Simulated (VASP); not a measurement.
## BN: single point with LDA

BN:

```
B N
1.0
     0.00000    1.83422    1.83422
     1.83422    0.00000    1.83422
     1.88436    1.88436   -0.05014
B N
1 1
Direct
  0.00000 0.00000 0.00000
  0.75000 0.75000 0.75000
```

```
Program             : VASP 6.6.1
Task                : single point
Functional          : LDA
Potentials or basis : VASP PAW LDA potentials, release 64 (B, N)
Cutoff              : 600 eV
k mesh              : 12 × 12 × 12
Occupations         : gaussian, width 0.05 eV
Spin                : no spin polarisation
```

```yaml
Pressure: -35.8 GPa
Largest_force: 0.173 eV/Å
Band_gap_on_the_k_mesh: 4.15 eV (least direct gap 7.19 eV)
```

Forces in eV/Å, atoms in the order of the input:
```
B   -0.100 -0.100  0.100
N    0.100  0.100 -0.100
```

Stress tensor (GPa, compression positive):
```
-35.84  -9.37   9.37
 -9.37 -35.84   9.37
  9.37   9.37 -35.84
```

Levels at points of the mesh, in eV from the valence-band top:
```tsv
k point	band 1	band 2	band 3	band 4	band 5	band 6	band 7	band 8	band 9
(0.00, 0.00, 0.00)	-19.20	-0.17	0.00	0.00	7.19	8.58	8.58	9.48	22.89
(0.50, 0.00, 0.00)	-15.20	-10.00	-1.96	-1.91	8.64	9.81	10.33	14.17	21.69
(0.50, 0.50, 0.00)	-14.04	-8.42	-4.78	-4.35	4.15	8.67	16.20	16.43	19.22
(0.00, 0.00, 0.50)	-15.63	-10.10	-1.57	-1.57	9.77	10.30	10.30	13.89	22.11
```

It took 16 s on 1 thread of Intel(R) Xeon(R) Platinum 8375C CPU @ 2.90GHz (Ice Lake), with other jobs on the host, peak memory 0.14 GiB.

Caveat: the cell stands under tension. A k mesh can miss the band edges.
